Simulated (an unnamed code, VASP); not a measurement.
# Ta2N: VASP beside the unnamed code

```
Ta N
1.0
     5.29657    0.00000    0.00000
    -2.64829    4.58697    0.00000
     0.00000    0.00000    4.93918
Ta N
6 3
Direct
  0.66636 0.66636 0.75362
  0.00000 0.33364 0.75362
  0.33364 0.00000 0.75362
  0.33364 0.33364 0.24638
  0.00000 0.66636 0.24638
  0.66636 0.00000 0.24638
  0.66667 0.33333 0.50000
  0.33333 0.66667 0.50000
  0.00000 0.00000 0.00000
```

Alike in both runs: task single point; functional PBEsol; k mesh 12 × 12 × 8; occupations gaussian, width 0.1 eV; no spin polarisation.

```csv
,VASP,unnamed code
version,VASP 6.6.1,unnamed code
potentials or method,"VASP PAW PBE potentials, release 64 (Ta_pv, N)","scalar-relativistic, plane waves, PAW"
plane-wave cutoff (eV),520,460
valence electrons in the cell,81,93
```

```csv
,VASP,unnamed code,unnamed code less VASP
gap on the k mesh at the Fermi level (eV),none,none,-
pressure (GPa),-4.8,-5.3,-0.53
"traceless stress, the component that is largest in VASP (GPa)",0.09,0.11,+0.022
rms of the force components (eV/Å),0.057,0.065,+0.0075
```

VASP's potentials were made for PBE, not for PBEsol. Atom by atom the forces differ by 0.008 eV/Å (rms over components). A gap of «none» marks a metal or a gap that the smearing closes. VASP's potentials hold 81 valence electrons a cell and the unnamed code's 93, so a difference there can come from the potentials and not from the codes.

Neither program's run includes spin-orbit coupling.

Time and hardware:

|  | VASP | unnamed code |
| --- | --- | --- |
| wall time | not given | 53 s |
| run on | 1 core | 2 threads |
| processor | Intel Xeon Platinum 8488C (Sapphire Rapids) | Intel Xeon at 2.5 GHz (Skylake/Cascade Lake) |
| launch command | `mpirun -np 1 vasp_std > vasp.out` | `dft run input.yaml --threads 2 --pin off --max-ram 5120MiB --backend cpu --events-out ev --progress --plain --runs-dir out` |

Each run was timed once on a host shared with other jobs, which can slow it. A time includes anything else that the run computed. The unnamed code was a development build. These times show the scale of the cost.
